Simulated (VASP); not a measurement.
AlP:

```
CELL_PARAMETERS angstrom
0.00000 2.66986 2.66986
2.66986 0.00000 2.66986
2.66986 2.66986 0.00000
ATOMIC_POSITIONS crystal
P 0.75000 0.75000 0.75000
Al 0.00000 0.00000 0.00000
```

Base run:

* Program: VASP 6.6.1
* Functional: LDA
* Potentials or basis: VASP PAW LDA potentials, release 64 (P, Al)
* Cutoff: 500 eV
* k mesh: 8 × 8 × 8
* Occupations: fermi-dirac, width 0.05 eV
* Spin: no spin polarisation

Its results: band gap on the k mesh 1.31 eV, indirect (least direct gap 3.57 eV); pressure 5.3 GPa.

Problem. The run is repeated on the same cell with these changes: functional from LDA to PBE; potentials or basis from VASP PAW LDA potentials, release 64 (P, Al) to VASP PAW PBE potentials, release 64 (P, Al). What comes out?

Solution. Band gap on the k mesh 1.44 eV, indirect (least direct gap 3.68 eV); pressure 9.2 GPa.

A k mesh can miss the band edges.

Wall time of the runs with 2 atoms in the input: LDA single point, 7.5 s; PBE single point, 8.5 s. They ran on one MPI rank of Intel Xeon Platinum 8375C (Ice Lake). This isn't a like-for-like benchmark. The hosts were shared with other jobs, which can slow a run.
